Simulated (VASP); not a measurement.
# LiMo3O4 (P-43m) in VASP: a series of runs

The runs below take LiMo3O4 through single point, with PBE.

All numbers are computed with VASP 6.6.1; they aren't measurements. Logs are shortened: lines on timing, memory, paths and dates and some standing lists are left out, and cuts for length are marked.

## Step 1: The cell of the first run

The structure is cubic, space group P-43m (No. 215). The conventional cell has a = 4.526 Å, b = 4.526 Å, c = 4.526 Å, α = 90.00°, β = 90.00°, γ = 90.00°. Li (site symmetry -43m) has 4 O at 2.22 Å and 6 Mo at 2.26 Å within 2.9 Å. Within 2.7 Å of Mo (site symmetry -42m) lie 4 O at 2.06 Å and 2 Li at 2.26 Å. O (site symmetry 3m) has 3 Mo at 2.06 Å and 1 Li at 2.22 Å and 3 O at 2.77 Å within 2.8 Å.

## Step 2: Single point, PBE

INCAR reads:

```
SYSTEM = LiMo3O4
  PREC = Accurate
  ENCUT = 520
  EDIFF = 1E-6
  ISMEAR = 0
  SIGMA = 0.1
  LREAL = .FALSE.
  LASPH = .TRUE.
  NELM = 80
  ALGO = Normal
  ISIF = 2
  LWAVE = .FALSE.
  LCHARG = .FALSE.
  GGA = PE
  NBANDS = 44
```

KPOINTS reads:

```
Automatic mesh
0
G
  8 8 8
  0 0 0
```

POSCAR reads:

```
LiMo3O4
1.0
    4.5259588119      0.0000000000      0.0000000000
    0.0000000000      4.5259588119      0.0000000000
    0.0000000000      0.0000000000      4.5259588119
Li Mo O
1 3 4
Direct
    0.0000000000      0.0000000000      0.0000000000
    0.5000000000      0.0000000000      0.0000000000
    0.0000000000      0.5000000000      0.0000000000
    0.0000000000      0.0000000000      0.5000000000
    0.2835782855      0.2835782855      0.2835782855
    0.2835782855      0.7164217145      0.7164217145
    0.7164217145      0.7164217145      0.2835782855
    0.7164217145      0.2835782855      0.7164217145
```

Potentials or basis: VASP PAW PBE potentials, release 64 (Li_sv, Mo_sv, O).

On the command line:

```bash
cat potpaw_PBE.64/Li_sv/POTCAR potpaw_PBE.64/Mo_sv/POTCAR potpaw_PBE.64/O/POTCAR > POTCAR
mpirun -np 1 vasp_std > vasp.out
```

OUTCAR:

```text
SYSTEM = LiMo3O4
   PREC = Accurate
   ENCUT = 520
   EDIFF = 1E-6
   ISMEAR = 0
   LREAL = .FALSE.
   LASPH = .TRUE.
   NELM = 80
   ISIF = 2
   GGA = PE

 ion  position               nearest neighbor table
   1  0.000  0.000  0.000-   5 2.22   6 2.22   7 2.22   8 2.22   3 2.26   4 2.26   2 2.26   4 2.26
                             3 2.26   2 2.26
   2  0.500  0.000  0.000-   5 2.06   6 2.06   7 2.06   8 2.06   1 2.26   1 2.26   4 3.20   4 3.20
                             3 3.20   3 3.20   3 3.20   4 3.20   4 3.20   3 3.20
   3  0.000  0.500  0.000-   5 2.06   6 2.06   7 2.06   8 2.06   1 2.26   1 2.26   4 3.20   4 3.20
                             2 3.20   2 3.20   4 3.20   4 3.20   2 3.20   2 3.20
   4  0.000  0.000  0.500-   5 2.06   6 2.06   7 2.06   8 2.06   1 2.26   1 2.26   3 3.20   2 3.20
                             2 3.20   3 3.20   3 3.20   3 3.20   2 3.20   2 3.20
   5  0.284  0.284  0.284-   2 2.06   3 2.06   4 2.06   1 2.22
   6  0.284  0.716  0.716-   2 2.06   3 2.06   4 2.06   1 2.22
   7  0.716  0.716  0.284-   2 2.06   3 2.06   4 2.06   1 2.22
   8  0.716  0.284  0.716-   2 2.06   3 2.06   4 2.06   1 2.22

  LATTYP: Found a simple cubic cell.
 ALAT       =     4.5259588119

  Lattice vectors:

 A1 = (   4.5259588119,   0.0000000000,   0.0000000000)
 A2 = (   0.0000000000,   4.5259588119,   0.0000000000)
 A3 = (   0.0000000000,   0.0000000000,   4.5259588119)

Analysis of symmetry for initial positions (statically):
=====================================================================
 Subroutine PRICEL returns:
 Original cell was already a primitive cell.

 Routine SETGRP: Setting up the symmetry group for a
 simple cubic supercell.

 Subroutine GETGRP returns: Found 24 space group operations
 (whereof 24 operations were pure point group operations)
 out of a pool of 48 trial point group operations.

The static configuration has the point symmetry T_d .

Analysis of symmetry for dynamics (positions and initial velocities):
=====================================================================
 Subroutine PRICEL returns:
 Original cell was already a primitive cell.

 Routine SETGRP: Setting up the symmetry group for a
 simple cubic supercell.

 Subroutine GETGRP returns: Found 24 space group operations
 (whereof 24 operations were pure point group operations)
 out of a pool of 48 trial point group operations.

The dynamic configuration has the point symmetry T_d .

 Subroutine INISYM returns: Found 24 space group operations
[... 115 lines left out ...]
   ISIF   =      2    stress and relaxation
   ISYM   =      2    0-nonsym 1-usesym 2-fastsym
   POTIM  = 0.5000    time-step for ionic-motion
   TEBEG  =    0.0;   TEEND  =   0.0 temperature during run
   PSTRESS=    0.0 pullay stress
   NELECT =      69.0000    total number of electrons
   NUPDOWN=      -1.0000    fix difference up-down
   EMIN   =  10.00;   EMAX   =-10.00  energy-range for DOS
   EFERMI =   0.00;   METHOD = LEGACY
   ISMEAR =     0;   SIGMA  =   0.10  broadening in eV -4-tet -1-fermi 0-gaus
   EFERMI_NEDOS =   21; number of points for ismear=-14 and -15
   IALGO  =     38    algorithm
   IMIX   =      4    mixing-type and parameters
     AMIX     =   0.40;   BMIX     =  1.00
     AMIX_MAG =   1.60;   BMIX_MAG =  1.00
  volume/ion in A,a.u.               =      11.59        78.21
  Fermi-wavevector in a.u.,A,eV,Ry     =   1.483590  2.803579 29.946962  2.201040
  Thomas-Fermi vector in A             =   2.597233
   LORBIT       =      0    0 simple, 1 ext, 2 COOP (PROOUT), +10 PAW based schemes
   GGA     = PE    functional components
   LHFCALC =     F    Hartree Fock is set to
   AEXX    =    0.0000 exact exchange contribution
   IVDW    =     0    specifies the selected vdW correction
   LEPSILON=     F    determine dielectric tensor
   LRPA    =     F    only Hartree local field effects (RPA)
 non-spin polarized calculation
 Gauss-broadening in eV      SIGMA  =   0.10
  energy-cutoff  :      520.00
  volume of cell :       92.71
 maximum number of plane-waves:      2522
 NGX is ok and might be reduce to    36

 number of electron      69.0000033 magnetization

 Free energy of the ion-electron system (eV)
  ---------------------------------------------------
  ext. energy  EPLUGINS =         0.00000000
  ---------------------------------------------------
  free energy    TOTEN  =       -59.69886552 eV

  energy without entropy =      -59.67926321  energy(sigma->0) =      -59.68906436

 E-fermi :   8.1063     XC(G=0): -11.7517

 val. band max:        8.0789275114   @ k =   0.3750   0.2500   0.0000
 cond. band min:       8.1183758523   @ k =   0.5000   0.1250   0.0000
 fundamental gap:      0.0394483409
 Fermi energy:         8.1062981527

 k-point     1 :       0.0000    0.0000    0.0000
  band No.  band energies     occupation
      1     -53.6645      2.00000
      2     -53.6063      2.00000
      3     -53.6063      2.00000
      4     -37.7004      2.00000
      5     -27.9983      2.00000
      6     -27.9983      2.00000
[... 1117 lines left out ...]
     43      11.2163      0.00000
     44      12.1435      0.00000

 [... further k-points ...]

------------------------ aborting loop because EDIFF is reached ----------------------------------------

  FORCE on cell =-STRESS in cart. coord.  units (eV):
  Direction    XX          YY          ZZ          XY          YZ          ZX
  --------------------------------------------------------------------------------------
  -------------------------------------------------------------------------------------
  Total        0.3443761      0.3443761      0.3443761      0.0000000      0.0000000      0.0000000
  in kB        5.9513000      5.9513000      5.9513000      0.0000000      0.0000000      0.0000000
  external PRESSURE =       5.9513000 kB  Pullay stress =       0.0000000 kB

 VOLUME and BASIS-vectors are now :
 -----------------------------------------------------------------------------
  energy-cutoff  :      520.00
  volume of cell :       92.71
      direct lattice vectors                 reciprocal lattice vectors
     4.525958812  0.000000000  0.000000000     0.220947658  0.000000000  0.000000000
     0.000000000  4.525958812  0.000000000     0.000000000  0.220947658  0.000000000
     0.000000000  0.000000000  4.525958812     0.000000000  0.000000000  0.220947658

 POSITION                                       TOTAL-FORCE (eV/Angst)
 -----------------------------------------------------------------------------------
      0.00000      0.00000      0.00000        -0.000000     -0.000000     -0.000000
      2.26298      0.00000      0.00000        -0.000000     -0.000000     -0.000000
      0.00000      2.26298      0.00000        -0.000000     -0.000000     -0.000000
      0.00000      0.00000      2.26298        -0.000000      0.000000     -0.000000
      1.28346      1.28346      1.28346         0.022401      0.022401      0.022401
      1.28346      3.24250      3.24250         0.022401     -0.022401     -0.022401
      3.24250      3.24250      1.28346        -0.022401     -0.022401      0.022401
      3.24250      1.28346      3.24250        -0.022401      0.022401     -0.022401
 -----------------------------------------------------------------------------------
    total drift:                                0.000000      0.000000     -0.000000

  FREE ENERGIE OF THE ION-ELECTRON SYSTEM (eV)
  ---------------------------------------------------
  free  energy   TOTEN  =       -59.6988655162 eV

  energy  without entropy=      -59.6792632060  energy(sigma->0) =      -59.68906436
```

OSZICAR:

```text
N       E                     dE             d eps       ncg     rms          rms(c)
DAV:   1     0.737335009083E+03    0.73734E+03   -0.41304E+04  3080   0.161E+03
DAV:   2    -0.275270321721E+02   -0.76486E+03   -0.74495E+03  3516   0.472E+02
DAV:   3    -0.670355285534E+02   -0.39508E+02   -0.38733E+02  4004   0.103E+02
DAV:   4    -0.689286298202E+02   -0.18931E+01   -0.18868E+01  4712   0.175E+01
DAV:   5    -0.689553152747E+02   -0.26685E-01   -0.26641E-01  3664   0.214E+00    0.424E+01
DAV:   6    -0.616683444889E+02    0.72870E+01   -0.59049E+01  3384   0.403E+01    0.148E+01
DAV:   7    -0.599894034701E+02    0.16789E+01   -0.14245E+01  3400   0.199E+01    0.126E+01
DAV:   8    -0.597035913524E+02    0.28581E+00   -0.18806E+00  3844   0.723E+00    0.155E+00
DAV:   9    -0.596991416211E+02    0.44497E-02   -0.10165E-01  3668   0.169E+00    0.739E-01
DAV:  10    -0.596988815464E+02    0.26007E-03   -0.16651E-02  4164   0.695E-01    0.133E-01
DAV:  11    -0.596988112853E+02    0.70261E-04   -0.19239E-03  3840   0.253E-01    0.493E-02
DAV:  12    -0.596988633037E+02   -0.52018E-04   -0.21961E-04  4204   0.774E-02    0.161E-02
DAV:  13    -0.596988664301E+02   -0.31264E-05   -0.13277E-05  3688   0.200E-02    0.741E-03
DAV:  14    -0.596988655162E+02    0.91396E-06   -0.50722E-06  3212   0.112E-02
   1 F= -.59698866E+02 E0= -.59689064E+02  d E =-.196023E-01
```

stdout:

```text
POSCAR found type information on POSCAR LiMoO
 POSCAR found :  3 types and       8 ions
 scaLAPACK will be used
 LDA part: xc-table for (Slater+PW92), standard interpolation
 POSCAR, INCAR and KPOINTS ok, starting setup
 FFT: planning ... GRIDC
 FFT: planning ... GRID_SOFT
 FFT: planning ... GRID
 WAVECAR not read
 entering main loop
```

It took 73 s on 1 thread of Intel Xeon 6975P-C (Granite Rapids), shared host; peak memory 0.27 GiB.

What came out:

```
Free energy            : -59.6989 eV
Largest force          : 0.039 eV/Å
Band gap on the k mesh : zero (an odd number of electrons rules out a gap without spin polarisation)
```

Forces in eV/Å, atoms in the order of the input:
```
Li   0.000  0.000  0.000
Mo   0.000  0.000  0.000
Mo   0.000  0.000  0.000
Mo   0.000  0.000  0.000
O    0.022  0.022  0.022
O    0.022 -0.022 -0.022
O   -0.022 -0.022  0.022
O   -0.022  0.022 -0.022
```

Levels at points of the mesh, in eV from the Fermi level:
```csv
k point,band 32,band 33,band 34,band 35,band 36,band 37
"(0.00, 0.00, 0.00)",-1.17,-1.17,-0.35,-0.35,0.63,1.21
"(0.50, 0.00, 0.00)",-1.64,-1.39,-0.41,-0.03,0.24,1.29
"(0.50, 0.50, 0.00)",-0.66,-0.43,-0.37,0.31,0.31,0.60
"(0.50, 0.50, 0.50)",-0.52,-0.25,0.42,0.42,0.42,0.87
```

Caveat: the cutoff is under 1.25 times the usual one of these potentials, so pressure, stress and relaxed cells hold a basis-set (Pulay) error; an odd number of electrons without spin polarisation forces a metal; a magnetic or distorted state may lie lower.

(Continued in part 2 of 2.)

The gap in the log of VASP goes by the Fermi energy; the results here count the filled bands.